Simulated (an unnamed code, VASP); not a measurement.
## Pt in VASP and in the unnamed code

The input INCAR:

```
SYSTEM = Pt
ALGO = Fast
EDIFF = 1E-6
ENCUT = 520
ISIF = 2
ISMEAR = 0
LASPH = .TRUE.
LCHARG = .FALSE.
LREAL = .FALSE.
LWAVE = .FALSE.
NBANDS = 28
NELM = 60
PREC = Accurate
SIGMA = 0.15
```

KPOINTS

```
k-points
0
G
  18 18 6
  0 0 0
```

Contents of POSCAR:

```
Pt
1.0
    2.7082945870      0.0000000000      0.0000000000
   -1.3541472935      2.3454519133      0.0000000000
    0.0000000000      0.0000000000      9.3530207388
Pt
4
Direct
    0.6666666667      0.3333333333      0.3750000000
    0.6666666667      0.3333333333      0.8750000000
    0.3333333333      0.6666666667      0.1250000000
    0.3333333333      0.6666666667      0.6250000000
```

Input for the unnamed code:

```yaml
crystal:
  lattice:
    - [2.708294587, 0.0, 0.0]
    - [-1.3541472935, 2.3454519133, 0.0]
    - [0.0, 0.0, 9.3530207388]
  atoms:
    - { symbol: Pt, position: [0.6666666667, 0.3333333333, 0.375] }
    - { symbol: Pt, position: [0.6666666667, 0.3333333333, 0.875] }
    - { symbol: Pt, position: [0.3333333333, 0.6666666667, 0.125] }
    - { symbol: Pt, position: [0.3333333333, 0.6666666667, 0.625] }
basis:
  ecutwfc: 420
kpoints:
  mp_grid: { grid: [18, 18, 6] }
hamiltonian:
  xc: lda
  pseudopotentials: { kind: paw, paw: { folder: soft_1 } }
scf:
  occupations: { method: gaussian, width: 0.15 }
output:
  forces: true
  stress: true
  eigenvalues: true
```

Alike in both runs: task single point; functional LDA; k mesh 18 × 18 × 6; occupations gaussian, width 0.15 eV; no spin polarisation.

|  | VASP | unnamed code |
| --- | --- | --- |
| version | VASP 6.6.1 | unnamed code |
| potentials or method | VASP PAW LDA potentials, release 64 (Pt), cutoff 520 eV | scalar-relativistic, plane waves, PAW |
| valence electrons in the cell | 40 | 72 |

The unnamed code gave:

| Item | Value |
| --- | --- |
| gap on the k mesh at the Fermi level (eV) | none |
| pressure (GPa) | 0.1 |
| traceless stress, the component that is largest in VASP (GPa) | -0.29 |

Which values does VASP return?

gap on the k mesh at the Fermi level (eV): none; pressure (GPa): 0.9; traceless stress, the component that is largest in VASP (GPa): -0.59.

LDA's correlation is that of Perdew and Zunger in VASP and of Perdew and Wang (1992) in the unnamed code. A gap of «none» marks a metal or a gap that the smearing closes. VASP's potentials hold 40 valence electrons a cell and the unnamed code's 72, so a difference there can come from the potentials and not from the codes.

Neither program's run includes spin-orbit coupling.

Time and hardware:

- unnamed code: 4.3 s of wall time on 4 threads of an Arm Neoverse V1, started by `dft run input.yaml --threads 4 --pin off --max-ram 8192MiB --backend cpu --events-out ev --progress --plain --runs-dir out`.

Each run was timed once on a shared host, so it is rough. A time includes anything else that the run computed. The unnamed code was a development build.
